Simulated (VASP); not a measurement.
# LaAl15N15 (a cell with a defect) in VASP: single point with PBE

Aim: the single point of LaAl15N15 (a cell with a defect) with PBE.

Everything below comes from runs of VASP 6.6.1. Logs are shortened: lines on timing, memory, paths and dates and some standing lists are left out, and cuts for length are marked.

### 1 The cell of the first run

The cell holds a defect, 31 atoms: a = 6.260 Å, b = 6.260 Å, c = 10.035 Å, α = 90.00°, β = 90.00°, γ = 120.00°.

### 2 Single point, PBE

The input, INCAR:

```
PREC = Accurate
ENCUT = 520
EDIFF = 1E-6
ISMEAR = -1
SIGMA = 0.01
LREAL = Auto
LASPH = T
NELM = 200
ALGO = Normal
ISIF = 2
LWAVE = F
LCHARG = F
GGA = PE
NELECT = 128.0
NBANDS = 86
GGA_COMPAT = F
LMAXMIX = 6
```

The input, KPOINTS:

```
Automatic mesh
0
Gamma
  1 1 1
  0.25 0.25 0.25
```

The input, POSCAR:

```
LaAl15N15
1.0
    6.2595139100      0.0000000600      0.0000000000
   -3.1297570100      5.4208980300      0.0000000000
    0.0000000000      0.0000000000     10.0348065900
Al La N
15 1 15
Direct
    0.3244871169      0.1798227849      0.1666579206
    0.3738196855      0.1327628695      0.7590523974
    0.1572132358      0.3457707524      0.9937390333
    0.3253726580      0.7051265232      0.2441503957
    0.1431726406      0.8295158785      0.5277258662
    0.3696954997      0.6750923846      0.7583272215
    0.1559584642      0.8207145691      0.9916343589
    0.7873536049      0.1730657813      0.2415345008
    0.6638142856      0.3594345345      0.5280661817
    0.8258737767      0.1312195777      0.7591936059
    0.6828529063      0.3486942474      0.9903651765
    0.8222676643      0.6807416281      0.2550720811
    0.6390137441      0.8486123399      0.4978925060
    0.8458620350      0.6600081628      0.7592893726
    0.6700839799      0.8318038699      1.0080381629
    0.1716052404      0.2952457288      0.4238771283
    0.1504149362      0.3507311852      0.1837985599
    0.3306775701      0.1717171168      0.9470182524
    0.3057248077      0.2095123309      0.5976455995
    0.3145403220      0.7163183959      0.4337125944
    0.1472363725      0.8442412984      0.1808664655
    0.3419609956      0.6708174475      0.9401426839
    0.1723336116      0.7894260261      0.7095325591
    0.7577682602      0.1731185404      0.4314817591
    0.6593953029      0.3591061757      0.1786346338
    0.8321782793      0.1608842198      0.9409471837
    0.7198192782      0.3342872245      0.7095318615
    0.8172407995      0.6896104539      0.4479285136
    0.6558975526      0.8434191042      0.1923147180
    0.8305723541      0.6746192107      0.9401816483
    0.6812908961      0.8205444807      0.6871391031
```

Potentials or basis: VASP PAW PBE potentials, release 64 (Al, La, N).

Command:

```sh
$ cat potpaw_PBE.64/Al/POTCAR potpaw_PBE.64/La/POTCAR potpaw_PBE.64/N/POTCAR > POTCAR
$ mpirun -np 1 vasp_std > vasp.out
```

OUTCAR:

```text
PREC = Accurate
   ENCUT = 520
   EDIFF = 1E-6
   ISMEAR = -1
   LREAL = Auto
   LASPH = T
   NELM = 200
   ISIF = 2
   GGA = PE
   NELECT = 128.0

 ion  position               nearest neighbor table
   1  0.324  0.180  0.167-  25 1.82  21 1.83  17 1.88  18 2.21   3 2.50   7 2.62  11 2.63  16 2.97
                             8 3.01   4 3.07  12 3.25  12 3.26
   2  0.374  0.133  0.759-  19 1.80  23 1.94  18 1.94  27 1.95  10 2.83   9 2.85   6 2.85   5 2.89
                            11 2.89   7 2.91  14 3.14  14 3.15   3 3.31
   3  0.157  0.346  0.994-  26 1.85  22 1.85  17 1.91  18 1.94   1 2.50   6 2.98  10 2.98   7 2.98
                            11 2.98  15 3.13  15 3.14   4 3.18   8 3.20  11 3.28   7 3.28   2 3.31
   4  0.325  0.705  0.244-  21 1.84  29 1.87  20 1.91  17 2.01  16 2.88   8 2.91   7 2.97  15 3.03
                            13 3.06   1 3.07  12 3.08   3 3.18  12 3.19   5 3.30   8 3.35
   5  0.143  0.830  0.528-  20 1.82  23 1.86  28 1.95  19 2.18  14 2.83   2 2.89   9 2.97  16 3.02
                            13 3.06   6 3.11  13 3.23  12 3.24   9 3.29   4 3.30
   6  0.370  0.675  0.758-  23 1.78  22 1.83  31 1.84   2 2.85  10 2.86   3 2.98  15 2.99  13 3.00
                            14 3.03   7 3.05   5 3.11  14 3.23
   7  0.156  0.821  0.992-  30 1.84  22 1.90  21 1.91  18 1.95   1 2.62  14 2.87   2 2.91  11 2.96
                             4 2.97   3 2.98   6 3.05  15 3.08  15 3.19  12 3.21   3 3.28  11 3.30
   8  0.787  0.173  0.242-  25 1.82  29 1.87  24 1.92  17 2.05  16 2.81   4 2.91  11 2.95  15 3.00
                             1 3.01  12 3.08  13 3.12   3 3.20  12 3.20   9 3.34   4 3.35
   9  0.664  0.359  0.528-  24 1.83  27 1.88  28 1.96  19 2.07  14 2.84   2 2.85   5 2.97  16 3.08
                            13 3.14  10 3.15  13 3.16  12 3.25   5 3.29   8 3.34
  10  0.826  0.131  0.759-  27 1.77  26 1.83  31 1.83   2 2.83   6 2.86   3 2.98  15 2.98  14 3.01
                            11 3.04  13 3.05   9 3.15  14 3.25
  11  0.683  0.349  0.990-  30 1.84  26 1.90  25 1.90  18 1.96   1 2.63  14 2.87   2 2.89   8 2.95
                             7 2.96   3 2.98  10 3.04  15 3.07  15 3.20  12 3.21   3 3.28   7 3.30
  12  0.822  0.681  0.255-  29 1.89  25 1.90  21 1.91  28 1.94  15 2.97   8 3.08   4 3.08  13 3.09
                             4 3.19   8 3.20   7 3.21  11 3.21   5 3.24   9 3.25   1 3.25   1 3.26
  13  0.639  0.849  0.498-  20 1.88  28 1.90  24 1.90  31 1.94   6 3.00  10 3.05   5 3.06   4 3.06
                            12 3.09   8 3.12   9 3.14   9 3.16  16 3.19   5 3.23  16 3.31
  14  0.846  0.660  0.759-  30 1.82  27 1.85  23 1.85  31 1.91   5 2.83   9 2.84  11 2.87   7 2.87
                            10 3.01   6 3.03  15 3.13   2 3.14   2 3.15   6 3.23  10 3.25
  15  0.670  0.832  0.008-  30 1.85  29 1.85  22 1.90  26 1.91  12 2.97  10 2.98   6 2.99   8 3.00
                             4 3.03  11 3.07   7 3.08  14 3.13   3 3.13   3 3.14   7 3.19  11 3.20
  16  0.172  0.295  0.424-  19 2.12  24 2.31  20 2.32  17 2.45   8 2.81   4 2.88   1 2.97   5 3.02
                             9 3.08  13 3.19  13 3.31
  17  0.150  0.351  0.184-   1 1.88   3 1.91   4 2.01   8 2.05  16 2.45
  18  0.331  0.172  0.947-   2 1.94   3 1.94   7 1.95  11 1.96   1 2.21
  19  0.306  0.210  0.598-   2 1.80   9 2.07  16 2.12   5 2.18
  20  0.315  0.716  0.434-   5 1.82  13 1.88   4 1.91  16 2.32
  21  0.147  0.844  0.181-   1 1.83   4 1.84   7 1.91  12 1.91
  22  0.342  0.671  0.940-   6 1.83   3 1.85   7 1.90  15 1.90
  23  0.172  0.789  0.710-   6 1.78  14 1.85   5 1.86   2 1.94
[... 207 lines left out ...]
  Thomas-Fermi vector in A             =   2.317783
   LORBIT       =      0    0 simple, 1 ext, 2 COOP (PROOUT), +10 PAW based schemes
   GGA     = PE    functional components
   LHFCALC =     F    Hartree Fock is set to
   AEXX    =    0.0000 exact exchange contribution
   IVDW    =     0    specifies the selected vdW correction
   LEPSILON=     F    determine dielectric tensor
   LRPA    =     F    only Hartree local field effects (RPA)
 non-spin polarized calculation
  energy-cutoff  :      520.00
  volume of cell :      340.50
 maximum number of plane-waves:      9148
 NGX is ok and might be reduce to    48
   NGX = 23   NGY = 23   NGZ = 37

 number of electron     127.9999993 magnetization

 Free energy of the ion-electron system (eV)
  ---------------------------------------------------
  ext. energy  EPLUGINS =         0.00000000
  ---------------------------------------------------
  free energy    TOTEN  =      -246.52271094 eV

  energy without entropy =     -246.52271094  energy(sigma->0) =     -246.52271094

 E-fermi :   7.3356     XC(G=0): -10.7493

 val. band max:        7.0016704742   @ k =  -0.2500  -0.2500   0.2500
 cond. band min:       8.8075506502   @ k =   0.5000  -0.2500   0.2500
 fundamental gap:      1.8058801760
 Fermi energy:         7.3356459248

 k-point     1 :       0.2500    0.2500    0.2500
  band No.  band energies     occupation
      1     -22.9373      2.00000
      2      -9.1382      2.00000
      3      -8.5416      2.00000
      4      -8.3052      2.00000
      5      -7.9790      2.00000
      6      -7.7896      2.00000
[... 463 lines left out ...]
     75      12.0562      0.00000
     76      12.2311      0.00000
 [bands above 76 left out]

------------------------ aborting loop because EDIFF is reached ----------------------------------------

  FORCE on cell =-STRESS in cart. coord.  units (eV):
  Direction    XX          YY          ZZ          XY          YZ          ZX
  --------------------------------------------------------------------------------------
  -------------------------------------------------------------------------------------
  Total      -10.5806423    -12.5582894      1.5572858     -0.3445456     -9.9127738     17.6845864
  in kB      -49.7853724    -59.0908469      7.3275377     -1.6211992    -46.6428334     83.2117458
  external PRESSURE =     -33.8495605 kB  Pullay stress =       0.0000000 kB

 VOLUME and BASIS-vectors are now :
 -----------------------------------------------------------------------------
  energy-cutoff  :      520.00
  volume of cell :      340.50
      direct lattice vectors                 reciprocal lattice vectors
     6.259513910  0.000000060  0.000000000     0.159756813  0.092235641  0.000000000
    -3.129757010  5.420898030  0.000000000    -0.000000002  0.184471279  0.000000000
     0.000000000  0.000000000 10.034806590     0.000000000  0.000000000  0.099653141

 POSITION                                       TOTAL-FORCE (eV/Angst)
 -----------------------------------------------------------------------------------
      1.46833      0.97480      1.67238         0.186132     -0.109908     -0.004949
      1.92441      0.71969      7.61694         0.010724     -0.016898     -0.014822
     -0.09810      1.87439      9.97198        -0.184661      0.125818     -0.044248
     -0.17020      3.82242      2.45000         0.087445     -0.050222     -0.059059
     -1.69999      4.49672      5.29563        -0.066256      0.116262      0.125958
      0.20124      3.65961      7.60967        -0.016127     -0.247304      0.032144
[... 23 lines left out ...]
      3.08758      3.65704      9.43454         0.132011     -0.072104      0.035004
      1.69645      4.44809      6.89531        -0.005183      0.026537      0.005074
 -----------------------------------------------------------------------------------
    total drift:                               -0.019329     -0.015194     -0.003821

  FREE ENERGIE OF THE ION-ELECTRON SYSTEM (eV)
  ---------------------------------------------------
  free  energy   TOTEN  =      -246.5227109370 eV

  energy  without entropy=     -246.5227109370  energy(sigma->0) =     -246.52271094
```

It took 9.2 min on 1 thread of Intel Xeon 8481C, shared host; peak memory 0.5 GiB.

What came out:

* Free energy: -246.5227 eV
* Largest force: 0.431 eV/Å

Forces on the atoms (eV/Å):
```
Al   0.186 -0.110 -0.005
Al   0.011 -0.017 -0.015
Al  -0.185  0.126 -0.044
Al   0.087 -0.050 -0.059
Al  -0.066  0.116  0.126
Al  -0.016 -0.247  0.032
Al  -0.074  0.038  0.022
Al   0.090 -0.058 -0.065
Al  -0.159  0.021  0.101
Al   0.196  0.125  0.058
Al  -0.072  0.022  0.019
Al   0.082 -0.047  0.022
Al  -0.087  0.021 -0.036
Al   0.118 -0.071  0.029
Al  -0.137  0.085  0.005
La  -0.318  0.248 -0.009
N   -0.209  0.065  0.012
N    0.236 -0.069 -0.050
N    0.084 -0.063  0.418
N    0.259 -0.225 -0.010
N   -0.152  0.139 -0.010
N    0.156 -0.153  0.104
N   -0.086  0.339 -0.217
N    0.296 -0.039  0.000
N   -0.186  0.058 -0.016
N    0.138 -0.115  0.094
N   -0.284 -0.071 -0.248
N    0.110 -0.117 -0.229
N   -0.144  0.094 -0.070
N    0.132 -0.072  0.035
N   -0.005  0.027  0.005
```

Caveat: the k points lie up to 0.58 Å⁻¹ apart; the cell carries a net charge on a neutralising background, which shifts energy and pressure; the cell is charged against a uniform background, so pressure and absolute levels hang on convention; spin-orbit coupling is left out, which moves the levels of the heavy elements.
